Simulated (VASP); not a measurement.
# Mg4Se (P-43m) in VASP: relaxation of cell and atoms with PBE

Aim: the relaxation of cell and atoms of Mg4Se with PBE.

Program: VASP 6.6.1. These are calculated values, not measurements. Logs are shortened: lines on timing, memory, paths and dates and some standing lists are left out, and cuts for length are marked.

### Step 1. The cell of the first run

The structure is cubic, space group P-43m (No. 215). The conventional cell has a = 4.719 Å, b = 4.719 Å, c = 4.719 Å, α = 90.00°, β = 90.00°, γ = 90.00°. Mg (site symmetry 3m) has 1 Se at 2.04 Å within 2.7 Å. Se (site symmetry -43m) has 4 Mg at 2.04 Å within 2.7 Å.

The cell was generated, and may not be a known phase.

### Step 2. Relaxation of cell and atoms, PBE

File INCAR:

```
SYSTEM = Mg4Se
ALGO = Normal
EDIFF = 1E-7
EDIFFG = -0.08
ENCUT = 600
GGA = PE
GGA_COMPAT = .False.
IBRION = 2
ISIF = 3
ISMEAR = 0
LASPH = .True.
LCHARG = .False.
LREAL = .False.
LWAVE = .False.
NELM = 120
NELMIN = 4
NSW = 36
PREC = Accurate
SIGMA = 0.2
```

File KPOINTS:

```
k-points
0
Gamma
  4 4 4
  0 0 0
```

File POSCAR:

```
Mg4Se
1.0
    4.7186124900      0.0000000000      0.0000000000
    0.0000000000      4.7186124900      0.0000000000
    0.0000000000      0.0000000000      4.7186124900
Mg Se
4 1
Direct
    0.2500000000      0.2500000000      0.2500000000
    0.7500000000      0.7500000000      0.2500000000
    0.2500000000      0.7500000000      0.7500000000
    0.7500000000      0.2500000000      0.7500000000
    0.0000000000      0.0000000000      0.0000000000
```

Potentials or basis: VASP PAW PBE potentials, release 64 (Mg, Se).

Run with:

```
$ cat potpaw_PBE.64/Mg/POTCAR potpaw_PBE.64/Se/POTCAR > POTCAR
$ mpirun -np 1 vasp_std > vasp.out
```

OUTCAR:

```text
SYSTEM = Mg4Se
   EDIFF = 1E-7
   EDIFFG = -0.08
   ENCUT = 600
   GGA = PE
   IBRION = 2
   ISIF = 3
   ISMEAR = 0
   LASPH = .True.
   LREAL = .False.
   NELM = 120
   NELMIN = 4
   NSW = 36
   PREC = Accurate

 ion  position               nearest neighbor table
   1  0.250  0.250  0.250-   5 2.04   3 3.34   4 3.34   2 3.34   3 3.34   4 3.34   2 3.34   3 3.34
                             3 3.34   2 3.34   4 3.34   4 3.34   2 3.34
   2  0.750  0.750  0.250-   5 2.04   3 3.34   4 3.34   1 3.34   3 3.34   4 3.34   1 3.34   4 3.34
                             4 3.34   1 3.34   3 3.34   3 3.34   1 3.34
   3  0.250  0.750  0.750-   5 2.04   2 3.34   4 3.34   1 3.34   1 3.34   2 3.34   1 3.34   4 3.34
                             1 3.34   2 3.34   4 3.34   2 3.34   4 3.34
   4  0.750  0.250  0.750-   5 2.04   2 3.34   3 3.34   1 3.34   1 3.34   2 3.34   2 3.34   3 3.34
                             2 3.34   1 3.34   3 3.34   1 3.34   3 3.34
   5  0.000  0.000  0.000-   1 2.04   2 2.04   3 2.04   4 2.04

  LATTYP: Found a simple cubic cell.
 ALAT       =     4.7186124900

  Lattice vectors:

 A1 = (   4.7186124900,   0.0000000000,   0.0000000000)
 A2 = (   0.0000000000,   4.7186124900,   0.0000000000)
 A3 = (   0.0000000000,   0.0000000000,   4.7186124900)

Analysis of symmetry for initial positions (statically):
=====================================================================
 Subroutine PRICEL returns:
 Original cell was already a primitive cell.

 Routine SETGRP: Setting up the symmetry group for a
 simple cubic supercell.

 Subroutine GETGRP returns: Found 24 space group operations
 (whereof 24 operations were pure point group operations)
 out of a pool of 48 trial point group operations.

The static configuration has the point symmetry T_d .

Analysis of symmetry for dynamics (positions and initial velocities):
=====================================================================
 Subroutine PRICEL returns:
 Original cell was already a primitive cell.

 Routine SETGRP: Setting up the symmetry group for a
 simple cubic supercell.

 Subroutine GETGRP returns: Found 24 space group operations
 (whereof 24 operations were pure point group operations)
 out of a pool of 48 trial point group operations.

The dynamic configuration has the point symmetry T_d .

 Subroutine INISYM returns: Found 24 space group operations
 (whereof 24 operations are pure point group operations),
 and found     1 'primitive' translations

----------------------------------------------------------------------------------------

                                     Primitive cell
[... 77 lines left out ...]
   LNONCOLLINEAR =      F non collinear calculations
   LSORBIT =      F    spin-orbit coupling
   LASPH  =      T    aspherical Exc in radial PAW
   ENCUT  =  600.0 eV  44.10 Ry    6.64 a.u.   9.42  9.42  9.42*2*pi/ulx,y,z
   NELM   =    120;   NELMIN=  4; NELMDL= -5     # of ELM steps
   EDIFF  = 0.1E-06   stopping-criterion for ELM
   LREAL  =      F    real-space projection
   EDIFFG = -.8E-01   stopping-criterion for IOM
   NSW    =     36    number of steps for IOM
   IBRION =      2    ionic relax: 0-MD 1-quasi-New 2-CG
   NFREE  =      1    steps in history (QN), initial steepest desc. (CG)
   ISIF   =      3    stress and relaxation
   ISYM   =      2    0-nonsym 1-usesym 2-fastsym
   POTIM  = 0.5000    time-step for ionic-motion
   TEBEG  =    0.0;   TEEND  =   0.0 temperature during run
   PSTRESS=    0.0 pullay stress
   NELECT =      14.0000    total number of electrons
   NUPDOWN=      -1.0000    fix difference up-down
   EMIN   =  10.00;   EMAX   =-10.00  energy-range for DOS
   EFERMI =   0.00;   METHOD = LEGACY
   ISMEAR =     0;   SIGMA  =   0.20  broadening in eV -4-tet -1-fermi 0-gaus
   EFERMI_NEDOS =   21; number of points for ismear=-14 and -15
   IALGO  =     38    algorithm
   IMIX   =      4    mixing-type and parameters
     AMIX     =   0.40;   BMIX     =  1.00
     AMIX_MAG =   1.60;   BMIX_MAG =  1.00
  volume/ion in A,a.u.               =      21.01       141.80
  Fermi-wavevector in a.u.,A,eV,Ry     =   0.836187  1.580164  9.513302  0.699208
  Thomas-Fermi vector in A             =   1.949869
   LORBIT       =      0    0 simple, 1 ext, 2 COOP (PROOUT), +10 PAW based schemes
   GGA     = PE    functional components
   LHFCALC =     F    Hartree Fock is set to
   AEXX    =    0.0000 exact exchange contribution
   IVDW    =     0    specifies the selected vdW correction
   LEPSILON=     F    determine dielectric tensor
   LRPA    =     F    only Hartree local field effects (RPA)
 conjugate gradient relaxation of ions
 non-spin polarized calculation
 Gauss-broadening in eV      SIGMA  =   0.20
  energy-cutoff  :      600.00
  volume of cell :      105.06
 maximum number of plane-waves:      3544
 NGX is ok and might be reduce to    40

--------------------------------------- Ionic step        1  -------------------------------------------

 number of electron      13.9999999 magnetization

 Free energy of the ion-electron system (eV)
  ---------------------------------------------------
  ext. energy  EPLUGINS =         0.00000000
  ---------------------------------------------------
  free energy    TOTEN  =        -4.57831450 eV

  energy without entropy =       -4.54701239  energy(sigma->0) =       -4.56266344

------------------------ aborting loop because EDIFF is reached ----------------------------------------

  FORCE on cell =-STRESS in cart. coord.  units (eV):
  Direction    XX          YY          ZZ          XY          YZ          ZX
  --------------------------------------------------------------------------------------
  -------------------------------------------------------------------------------------
  Total       20.1080931     20.1080931     20.1080931      0.0000000      0.0000000     -0.0000000
  in kB      306.6468665    306.6468665    306.6468665      0.0000000      0.0000000     -0.0000000
  external PRESSURE =     306.6468665 kB  Pullay stress =       0.0000000 kB
[... 260 lines left out ...]
--------------------------------------- Ionic step        8  -------------------------------------------

 number of electron      14.0000001 magnetization

 Free energy of the ion-electron system (eV)
  ---------------------------------------------------
  ext. energy  EPLUGINS =         0.00000000
  ---------------------------------------------------
  free energy    TOTEN  =       -10.47314419 eV

  energy without entropy =      -10.42438809  energy(sigma->0) =      -10.44876614

 E-fermi :   2.1047     XC(G=0):  -8.1261

 val. band max:        2.0014631735   @ k =   0.2500   0.2500   0.0000
 cond. band min:       2.2948755582   @ k =   0.2500   0.0000   0.0000
 fundamental gap:      0.2934123847
 Fermi energy:         2.1047060731

 k-point     1 :       0.0000    0.0000    0.0000
  band No.  band energies     occupation
      1     -11.1691      2.00000
      2      -2.6475      2.00000
      3      -1.4685      2.00000
      4      -1.4685      2.00000
      5      -1.4685      2.00000
      6       1.9660      1.67327
      7       1.9660      1.67327
      8       3.8480      0.00000
      9       4.0113      0.00000
     10       4.0113      0.00000
     11       4.0113      0.00000
[... 156 lines left out ...]
  FREE ENERGIE OF THE ION-ELECTRON SYSTEM (eV)
  ---------------------------------------------------
  free  energy   TOTEN  =       -10.4731441909 eV

  energy  without entropy=      -10.4243880889  energy(sigma->0) =      -10.44876614

 reached required accuracy - stopping structural energy minimisation
```

OSZICAR:

```text
N       E                     dE             d eps       ncg     rms          rms(c)
DAV:   1     0.456094214524E+02    0.45609E+02   -0.51498E+03   220   0.110E+03
DAV:   2    -0.117248119428E+01   -0.46782E+02   -0.44244E+02   296   0.128E+02
DAV:   3    -0.529046700328E+01   -0.41180E+01   -0.40426E+01   262   0.390E+01
[... 82 lines left out ...]
DAV:   4    -0.104731554714E+02    0.48518E-04   -0.23057E-04   232   0.999E-02    0.232E-02
DAV:   5    -0.104731443106E+02    0.11161E-04   -0.47743E-05   229   0.481E-02    0.144E-02
DAV:   6    -0.104731444535E+02   -0.14295E-06   -0.14622E-06   241   0.796E-03    0.741E-03
DAV:   7    -0.104731441547E+02    0.29882E-06   -0.36136E-07   220   0.517E-03    0.336E-04
DAV:   8    -0.104731441909E+02   -0.36190E-07   -0.19609E-08   119   0.798E-04
   8 F= -.10473144E+02 E0= -.10448766E+02  d E =-.113199E-01
```

CONTCAR:

```text
Mg4Se
   1.00000000000000
     5.1078801657408546    0.0000000000000000   -0.0000000000000000
     0.0000000000000000    5.1078801657408546    0.0000000000000000
     0.0000000000000000    0.0000000000000000    5.1078801657408546
  Mg              Se
     4     1
Direct
     0.2902252902767634    0.2902252902767634    0.2902252902767634
     0.7097747097232366    0.7097747097232366    0.2902252902767634
     0.2902252902767634    0.7097747097232366    0.7097747097232366
     0.7097747097232366    0.2902252902767634    0.7097747097232366
     1.0000000000000000    1.0000000000000000    1.0000000000000000

  0.00000000E+00  0.00000000E+00  0.00000000E+00
  0.00000000E+00  0.00000000E+00  0.00000000E+00
  0.00000000E+00  0.00000000E+00  0.00000000E+00
  0.00000000E+00  0.00000000E+00  0.00000000E+00
  0.00000000E+00  0.00000000E+00  0.00000000E+00
```

Run time: 3.5 min. Hardware: 1 thread of Intel Xeon 8481C, shared host; peak memory 0.24 GiB.

What came out:

```
Free energy                           : -10.4731 eV
Relaxed volume                        : 26.65 Å³/atom
Relaxed cell                          : a = 5.108 Å, b = 5.108 Å, c = 5.108 Å, α = 90.00°, β = 90.00°, γ = 90.00°
Space group after relaxing (to 0.1 Å) : P-43m (No. 215)
Energy gained by relaxing             : 1179.0 meV/atom
Ionic steps                           : 8
Pressure after relaxing               : 0.1 GPa
Band gap on the k mesh                : zero (bands 7 and 8 overlap by 2.61 eV)
```

The path:
```tsv
step	energy change (eV)	largest force (eV/Å)	pressure (GPa)	volume (Å³)
1	0.0000	7.7496	30.66	105.06
2	-4.8671	0.4502	-5.29	178.84
3	-5.7007	0.5729	-1.82	146.36
4	-5.6998	0.6232	-1.62	145.44
5	-5.8072	0.5036	-0.91	140.04
6	-5.8830	0.1691	0.85	130.77
7	-5.8835	0.2002	0.70	131.44
8	-5.8948	0.0067	0.10	133.27
```

Final structure:
```
CELL_PARAMETERS angstrom
5.10788 0.00000 0.00000
0.00000 5.10788 0.00000
0.00000 0.00000 5.10788
ATOMIC_POSITIONS crystal
Mg 0.29023 0.29023 0.29023
Mg 0.70977 0.70977 0.29023
Mg 0.29023 0.70977 0.70977
Mg 0.70977 0.29023 0.70977
Se 0.00000 0.00000 0.00000
```

Caveat: the volume moved by over 15 % at a fixed basis, so the end points are rough.

The gap in the log of VASP goes by the Fermi energy; the results here count the filled bands.